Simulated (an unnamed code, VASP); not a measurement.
**F: VASP beside the unnamed code**

The input INCAR:

```
SYSTEM = F
ALGO     = Normal         ! electronic algorithm
EDIFF    = 1E-7           ! SCF threshold, eV
ENCUT    = 520            ! plane-wave cutoff, eV
GGA      = PE             ! functional
ISIF     = 2              ! what is computed and relaxed
ISMEAR   = -1             ! smearing method
LASPH    = .TRUE.         ! aspherical terms in the spheres
LCHARG   = .TRUE.         ! write CHGCAR
LELF     = .TRUE.         ! ELF
LREAL    = .FALSE.        ! projectors in reciprocal space
LVHAR    = .TRUE.       
LWAVE    = .FALSE.        ! write WAVECAR
NBANDS   = 22             ! bands
NELM     = 60             ! most SCF steps
PREC     = Accurate       ! precision mode
SIGMA    = 0.02           ! smearing width, eV
```

The input KPOINTS:

```
k-points
0
G
  10 10 4
  0 0 0
```

File POSCAR:

```
F
1.0
    2.4433477453     -1.6200563013      0.1020778207
    2.4433477453      1.6200563013      0.1020778207
   -0.2930292759      0.0000000000      6.4352501714
F
4
Direct
    0.5975522268      0.9025922744      0.5970965154
    0.0974077256      0.4024477732      0.9029034846
    0.4024477732      0.0974077256      0.4029034846
    0.9025922744      0.5975522268      0.0970965154
```

Input for the unnamed code:

```yaml
crystal:
  lattice:
    - [2.4433477453, -1.6200563013, 0.1020778207]
    - [2.4433477453, 1.6200563013, 0.1020778207]
    - [-0.2930292759, 0.0, 6.4352501714]
  atoms:
    - { symbol: F, position: [0.5975522268, 0.9025922744, 0.5970965154] }
    - { symbol: F, position: [0.0974077256, 0.4024477732, 0.9029034846] }
    - { symbol: F, position: [0.4024477732, 0.0974077256, 0.4029034846] }
    - { symbol: F, position: [0.9025922744, 0.5975522268, 0.0970965154] }
kpoints:
  mp_grid: { grid: [10, 10, 4] }
  band_path:
    path:
      - [0.0, 0.0, 0.0]
      - [-0.3597181349, 0.3597181349, 0.0]
      - [-0.6402818651, -0.3597181349, 0.0]
      - [-0.5, -0.5, 0.0]
      - [-0.5, -0.5, 0.5]
      - [-0.6405942499, -0.3594057501, 0.5]
      - [-0.3594057501, 0.3594057501, 0.5]
      - [0.0, 0.0, 0.5]
      - [-0.5, 0.0, 0.5]
      - [0.0, 0.0, -0.010417]
    npoints: 1
hamiltonian:
  xc: pbe
scf:
  occupations: { method: fermi_dirac, width: 0.02 }
  n_extra_bands: 5
output:
  forces: true
  stress: true
  eigenvalues: true
```

Change from the starting cell: hydrostatic strain -0.6%.

Alike in both runs: task single point; functional PBE; k mesh 10 × 10 × 4; occupations fermi-dirac, width 0.02 eV; no spin polarisation.

```csv
,VASP,unnamed code
version,VASP 6.6.1,unnamed code
potentials or method,"VASP PAW PBE potentials, release 64 (F)","plane waves, PAW"
plane-wave cutoff (eV),520,420
valence electrons in the cell,28,28
```

The unnamed code gave:

| Property | Result |
| --- | --- |
| gap on the k mesh at the Fermi level (eV) | 2.97 |
| pressure (GPa) | 5.0 |
| traceless stress, the component that is largest in VASP (GPa) | 2.13 |
| rms of the force components (eV/Å) | 0.346 |

Which values does VASP return?

gap on the k mesh at the Fermi level (eV): 2.90; pressure (GPa): 5.5; traceless stress, the component that is largest in VASP (GPa): 3.78; rms of the force components (eV/Å): 0.580.

Atom by atom the forces differ by 0.235 eV/Å (rms over components). With one functional, cell and mesh, what is left measures potentials, basis and numerics.

How long it took:

|  | VASP | unnamed code |
| --- | --- | --- |
| wall time | not given | 1.2 s |
| run on | 1 core | 4 threads |
| processor | Intel Xeon 8259CL | Intel Xeon Platinum 8488C (Sapphire Rapids) |
| launch command | `mpirun -np 1 vasp_std > vasp.out` | `dft run input.yaml --threads 4 --pin off --max-ram 4608MiB --backend cpu --events-out ev --progress --plain --runs-dir out` |

Each time is that of a single run on a shared host, so it is rough. A run may also have computed things that aren't shown. The unnamed code was a development build.
